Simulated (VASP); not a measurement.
# I (P6_3/mmc) in VASP: notebook, part 2 of 2

VASP 6.6.1. Earlier steps stand in the parts before.

## 4. Single point, LDA

This run uses another cell than the first one, of 30.69 Å³/atom.

Contents of INCAR:

```
ALGO = Normal
EDIFF = 1E-6
ENCUT = 520
ISIF = 2
ISMEAR = -1
LASPH = True
LCHARG = False
LREAL = False
LWAVE = False
NBANDS = 14
NELM = 60
PREC = Accurate
SIGMA = 0.08
```

Contents of KPOINTS:

```
k-points
0
Gamma
  12 12 7
```

Contents of POSCAR:

```
I
1.0
    3.8059600065      0.0000000000      0.0000000000
   -1.9029800032      3.2960580515      0.0000000000
    0.0000000000      0.0000000000      4.8934290635
I
2
Direct
    0.3333333333      0.6666666667      0.2500000000
    0.6666666667      0.3333333333      0.7500000000
```

Potentials or basis: VASP PAW LDA potentials, release 64 (I).

On the command line:

```bash
$ cat potpaw_LDA.64/I/POTCAR > POTCAR
$ mpirun -np 1 vasp_std > vasp.out
```

OUTCAR:

```text
EDIFF = 1E-6
   ENCUT = 520
   ISIF = 2
   ISMEAR = -1
   LASPH = True
   LREAL = False
   NELM = 60
   PREC = Accurate

 ion  position               nearest neighbor table
   1  0.333  0.667  0.250-   2 3.29   2 3.29   2 3.29   2 3.29   2 3.29   2 3.29
   2  0.667  0.333  0.750-   1 3.29   1 3.29   1 3.29   1 3.29   1 3.29   1 3.29

  LATTYP: Found a hexagonal cell.
 ALAT       =     3.8059600065
 C/A-ratio  =     1.2857279254

  Lattice vectors:

 A1 = (   3.8059600065,   0.0000000000,   0.0000000000)
 A2 = (  -1.9029800032,   3.2960580515,   0.0000000000)
 A3 = (   0.0000000000,   0.0000000000,   4.8934290635)

Analysis of symmetry for initial positions (statically):
=====================================================================
 Subroutine PRICEL returns:
 Original cell was already a primitive cell.

 Routine SETGRP: Setting up the symmetry group for a
 hexagonal supercell.

 Subroutine GETGRP returns: Found 24 space group operations
 (whereof 12 operations were pure point group operations)
 out of a pool of 24 trial point group operations.

The static configuration has the point symmetry D_3d.
 The point group associated with its full space group is D_6h.

Analysis of symmetry for dynamics (positions and initial velocities):
=====================================================================
 Subroutine PRICEL returns:
 Original cell was already a primitive cell.

 Routine SETGRP: Setting up the symmetry group for a
 hexagonal supercell.

 Subroutine GETGRP returns: Found 24 space group operations
 (whereof 12 operations were pure point group operations)
 out of a pool of 24 trial point group operations.

The dynamic configuration has the point symmetry D_3d.
 The point group associated with its full space group is D_6h.

 Subroutine INISYM returns: Found 24 space group operations
 (whereof 12 operations are pure point group operations),
 and found     1 'primitive' translations

----------------------------------------------------------------------------------------

                                     Primitive cell

  volume of cell :      61.3864

  direct lattice vectors                    reciprocal lattice vectors
     3.805960006  0.000000000  0.000000000     0.262745798  0.151696357  0.000000000
    -1.902980003  3.296058052  0.000000000     0.000000000  0.303392715  0.000000000
     0.000000000  0.000000000  4.893429064     0.000000000  0.000000000  0.204355675

  length of vectors
     3.805960006  3.805960007  4.893429064     0.303392715  0.303392715  0.204355675

  position of ions in fractional coordinates (direct lattice)
     0.333333333  0.666666667  0.250000000
     0.666666667  0.333333333  0.750000000

  ion indices of the primitive-cell ions
   primitive index   ion index
                 1           1
                 2           2

----------------------------------------------------------------------------------------

 KPOINTS: k-points

Automatic generation of k-mesh.
 Grid dimensions read from file:
 generate k-points for:   12   12    7

 Generating k-lattice:

  Cartesian coordinates                     Fractional coordinates (reciprocal lattice)
     0.021895483  0.012641363  0.000000000     0.083333333  0.000000000  0.000000000
     0.000000000  0.025282726  0.000000000     0.000000000  0.083333333  0.000000000
     0.000000000  0.000000000  0.029193668     0.000000000  0.000000000  0.142857143
[... 41 lines left out ...]
   total plane-waves  NPLWV =  28224
   dimension x,y,z NGX =    28 NGY =   28 NGZ =   36
   dimension x,y,z NGXF=    56 NGYF=   56 NGZF=   72
   ions per type =               2
   NGX,Y,Z   is equivalent  to a cutoff of  12.23, 12.23, 12.23 a.u.
   NGXF,Y,Z  is equivalent  to a cutoff of  24.46, 24.46, 24.46 a.u.
 SYSTEM =  unknown system
   PREC   = accura    normal or accurate (medium, high low for compatibility)
   ISTART =      0    job   : 0-new  1-cont  2-samecut
   ICHARG =      2    charge: 1-file 2-atom 10-const
   ISPIN  =      1    spin polarized calculation?
   LNONCOLLINEAR =      F non collinear calculations
   LSORBIT =      F    spin-orbit coupling
   LASPH  =      T    aspherical Exc in radial PAW
   ENCUT  =  520.0 eV  38.22 Ry    6.18 a.u.   7.08  7.08  9.10*2*pi/ulx,y,z
   NELM   =     60;   NELMIN=  2; NELMDL= -5     # of ELM steps
   EDIFF  = 0.1E-05   stopping-criterion for ELM
   LREAL  =      F    real-space projection
   EDIFFG = 0.1E-04   stopping-criterion for IOM
   NSW    =      0    number of steps for IOM
   IBRION =     -1    ionic relax: 0-MD 1-quasi-New 2-CG
   NFREE  =      0    steps in history (QN), initial steepest desc. (CG)
   ISIF   =      2    stress and relaxation
   ISYM   =      2    0-nonsym 1-usesym 2-fastsym
   POTIM  = 0.5000    time-step for ionic-motion
   TEBEG  =    0.0;   TEEND  =   0.0 temperature during run
   PSTRESS=    0.0 pullay stress
   NELECT =      14.0000    total number of electrons
   NUPDOWN=      -1.0000    fix difference up-down
   EMIN   =  10.00;   EMAX   =-10.00  energy-range for DOS
   EFERMI =   0.00;   METHOD = LEGACY
   ISMEAR =    -1;   SIGMA  =   0.08  broadening in eV -4-tet -1-fermi 0-gaus
   EFERMI_NEDOS =   21; number of points for ismear=-14 and -15
   IALGO  =     38    algorithm
   IMIX   =      4    mixing-type and parameters
     AMIX     =   0.40;   BMIX     =  1.00
     AMIX_MAG =   1.60;   BMIX_MAG =  1.00
  volume/ion in A,a.u.               =      30.69       207.13
  Fermi-wavevector in a.u.,A,eV,Ry     =   1.000215  1.890132 13.611679  1.000430
  Thomas-Fermi vector in A             =   2.132557
   LORBIT       =      0    0 simple, 1 ext, 2 COOP (PROOUT), +10 PAW based schemes
   GGA     = CA    functional components
   LHFCALC =     F    Hartree Fock is set to
   AEXX    =    0.0000 exact exchange contribution
   IVDW    =     0    specifies the selected vdW correction
   LEPSILON=     F    determine dielectric tensor
   LRPA    =     F    only Hartree local field effects (RPA)
 non-spin polarized calculation
  energy-cutoff  :      520.00
  volume of cell :       61.39
 maximum number of plane-waves:      1668
   NGX = 15   NGY = 15   NGZ = 19

 number of electron      14.0000000 magnetization

 Free energy of the ion-electron system (eV)
  ---------------------------------------------------
  ext. energy  EPLUGINS =         0.00000000
  ---------------------------------------------------
  free energy    TOTEN  =        -3.48034857 eV

  energy without entropy =       -3.44085839  energy(sigma->0) =       -3.46060348

 E-fermi :   6.4722     XC(G=0):  -9.9057

 val. band max:        6.4553825239   @ k =   0.2500   0.1667   0.1429
 cond. band min:       6.4796146339   @ k =   0.3333   0.0833   0.1429
 fundamental gap:      0.0242321100
 Fermi energy:         6.4722248784

 k-point     1 :       0.0000    0.0000    0.0000
  band No.  band energies     occupation
      1      -8.3985      2.00000
      2      -5.1096      2.00000
      3       0.7587      2.00000
      4       4.8680      2.00000
      5       4.8680      2.00000
      6       6.7218      0.08464
      7       6.7218      0.08464
      8       8.3082      0.00000
      9      10.6091      0.00000
     10      12.9093      0.00000
     11      14.6267      0.00000
     12      14.6267      0.00000
     13      16.0829      0.00000
     14      16.0829      0.00000
[... 377 lines left out ...]
      1      -7.3533      2.00000
      2      -5.4761      2.00000
      3       1.3644      2.00000
      4       3.0332      2.00000
      5       3.7932      2.00000
      6       3.7941      2.00000
      7       6.4188      1.32198
      8       6.6697      0.15616
      9      10.8018      0.00000
     10      12.9560      0.00000
     11      14.7959      0.00000
     12      15.6372      0.00000
     13      15.8877      0.00000
     14      17.3355      0.00000

 [... further k-points ...]

------------------------ aborting loop because EDIFF is reached ----------------------------------------

  FORCE on cell =-STRESS in cart. coord.  units (eV):
  Direction    XX          YY          ZZ          XY          YZ          ZX
  --------------------------------------------------------------------------------------
  -------------------------------------------------------------------------------------
  Total        1.1216274      1.1216274      1.1362348      0.0000000     -0.0000000      0.0000000
  in kB       29.2743205     29.2743205     29.6555728      0.0000000     -0.0000000      0.0000000
  external PRESSURE =      29.4014046 kB  Pullay stress =       0.0000000 kB

 VOLUME and BASIS-vectors are now :
 -----------------------------------------------------------------------------
  energy-cutoff  :      520.00
  volume of cell :       61.39
      direct lattice vectors                 reciprocal lattice vectors
     3.805960006  0.000000000  0.000000000     0.262745798  0.151696357  0.000000000
    -1.902980003  3.296058052  0.000000000     0.000000000  0.303392715  0.000000000
     0.000000000  0.000000000  4.893429064     0.000000000  0.000000000  0.204355675

 POSITION                                       TOTAL-FORCE (eV/Angst)
 -----------------------------------------------------------------------------------
     -0.00000      2.19737      1.22336        -0.000000      0.000000      0.000000
      1.90298      1.09869      3.67007         0.000000     -0.000000      0.000000
 -----------------------------------------------------------------------------------
    total drift:                               -0.000000      0.000000     -0.000000

  FREE ENERGIE OF THE ION-ELECTRON SYSTEM (eV)
  ---------------------------------------------------
  free  energy   TOTEN  =        -3.4803485723 eV

  energy  without entropy=       -3.4408583904  energy(sigma->0) =       -3.46060348
```

OSZICAR:

```text
N       E                     dE             d eps       ncg     rms          rms(c)
DAV:   1     0.677968947797E+02    0.67797E+02   -0.55029E+03  2128   0.830E+02
DAV:   2     0.496834404703E+00   -0.67300E+02   -0.63128E+02  2922   0.134E+02
DAV:   3    -0.343519944486E+01   -0.39320E+01   -0.38923E+01  2868   0.369E+01
DAV:   4    -0.349397961244E+01   -0.58780E-01   -0.58770E-01  2602   0.547E+00
DAV:   5    -0.349514936119E+01   -0.11697E-02   -0.11697E-02  2896   0.721E-01    0.854E+00
DAV:   6    -0.348320219031E+01    0.11947E-01   -0.11750E-02  2596   0.493E-01    0.525E+00
DAV:   7    -0.348080259931E+01    0.23996E-02   -0.16887E-02  2644   0.598E-01    0.178E-01
DAV:   8    -0.348034437282E+01    0.45823E-03   -0.18046E-03  2482   0.220E-01    0.890E-02
DAV:   9    -0.348034879382E+01   -0.44210E-05   -0.44364E-05  2830   0.394E-02    0.254E-02
DAV:  10    -0.348034857233E+01    0.22149E-06   -0.18362E-06  1964   0.738E-03
   1 F= -.34803486E+01 E0= -.34606035E+01  d E =-.394902E-01
```

stdout:

```text
POSCAR found type information on POSCAR I
 POSCAR found :  1 types and       2 ions
 scaLAPACK will be used
 LDA part: xc-table for (Slater(with rela. corr.)+CA(PZ))
 , standard interpolation
 POSCAR, INCAR and KPOINTS ok, starting setup
 FFT: planning ... GRIDC
 FFT: planning ... GRID_SOFT
 FFT: planning ... GRID
 WAVECAR not read
 entering main loop
```

Run time: 16 s. Hardware: 1 thread of AMD EPYC 9R45 (Zen 5), shared host; peak memory 0.15 GiB.

Results:

* Free energy: -3.4803 eV
* Pressure: 2.9 GPa
* Band gap on the k mesh: zero (bands 7 and 8 overlap by 2.35 eV)

Caveat: spin-orbit coupling is left out, which moves the levels of the heavy elements.

## 5. Single point, LDA (30.69 Å³/atom)

This run uses another cell than the first one, of 30.69 Å³/atom.

Contents of INCAR:

```
SYSTEM = I
PREC = Accurate
ENCUT = 520
EDIFF = 1E-7
ISMEAR = -1
SIGMA = 0.08
LREAL = .False.
LASPH = .True.
NELM = 80
ALGO = Normal
ISIF = 2
LWAVE = .False.
LCHARG = .True.
GGA = CA
LELF = .True.
LVHAR = .True.
NBANDS = 14
```

Contents of KPOINTS:

```
Automatic mesh
0
Gamma
  12 12 7
  0 0 0
```

POSCAR is that of step 4.

On the command line:

```bash
$ cat potpaw_LDA.64/I/POTCAR > POTCAR
$ mpirun -np 1 vasp_std > vasp.out
```

Wall time 18 s (1 thread of AMD EPYC 9R45 (Zen 5), shared host); peak memory 0.15 GiB.

It converged, with:

```
Free energy            : -3.4803 eV
Pressure               : 2.9 GPa
Band gap on the k mesh : zero (bands 7 and 8 overlap by 2.35 eV)
```

Levels at points of the mesh, in eV from the Fermi level:
| k point | band 3 | band 4 | band 5 | band 6 | band 7 | band 8 | band 9 | band 10 | band 11 | band 12 |
| --- | --- | --- | --- | --- | --- | --- | --- | --- | --- | --- |
| (0.00, 0.00, 0.00) | -5.71 | -1.60 | -1.60 | 0.25 | 0.25 | 1.84 | 4.14 | 6.44 | 8.15 | 8.15 |
| (0.50, 0.00, 0.00) | -4.79 | -3.68 | -3.06 | -2.84 | -1.73 | 0.40 | 3.60 | 6.82 | 7.68 | 7.80 |

Caveat: spin-orbit coupling is left out, which moves the levels of the heavy elements.

The gap in the log of VASP goes by the Fermi energy; the results here count the filled bands.